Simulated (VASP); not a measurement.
Here is a VASP 6.6.1 calculation.

The input INCAR:

```
SYSTEM = CoPtO2
ALGO = Normal
EDIFF = 1E-6
ENCUT = 700
GGA = PE
GGA_COMPAT = .False.
ISIF = 2
ISMEAR = 0
ISPIN = 2
LASPH = .True.
LCHARG = .False.
LDAU = .True.
LDAUJ = 0 0 0
LDAUL = -1 2 -1
LDAUPRINT = 1
LDAUTYPE = 2
LDAUU = 0 3.3 0
LMAXMIX = 4
LORBIT = 11
LREAL = .False.
LWAVE = .False.
MAGMOM = -0.3 2.51 -0.12 -0.12
NBANDS = 36
NELM = 200
PREC = Accurate
SIGMA = 0.05
```

File KPOINTS:

```
k-points
0
Gamma
  8 8 8
  0 0 0
```

Contents of POSCAR:

```
CoPtO2
1.0
    1.5280828765      0.8822390601      6.0264207024
   -1.5280828765      0.8822390601      6.0264207024
    0.0000000000     -1.7644781202      6.0264207024
Pt Co O
1 1 2
Direct
    0.0000000000      0.0000000000      0.0000000000
    0.5000000000      0.5000000000      0.5000000000
    0.1087056811      0.1087056811      0.1087056811
    0.8912943189      0.8912943189      0.8912943189
```

Potentials or basis: VASP PAW PBE potentials, release 64 (Pt_sv_GW, Co_sv, O).

Run with:

```sh
$ cat potpaw_PBE.64/Pt_sv_GW/POTCAR potpaw_PBE.64/Co_sv/POTCAR potpaw_PBE.64/O/POTCAR > POTCAR
$ mpirun -np 1 vasp_std > vasp.out
```

(1) Estimate the net moment.

(2) Estimate the largest force.

(3) What does it give for the site moments?

(4) What does it give for the pressure?

## Answers

(1) 3.12 μB per cell.

(2) 0.332 eV/Å.

(3) Pt -0.16; Co +2.84; O +0.17 μB.

(4) -6.1 GPa.

Caveat: the stress differs along the axes, from -10 to 1 GPa; a cell with one magnetic atom can't hold antiferromagnetic order, which such compounds often take.

Cost: the PBE+U single point behind this (4 atoms in its input) took 24 min on one MPI rank of AMD EPYC 9R45 (Zen 5). The host was shared, so the time is rough.
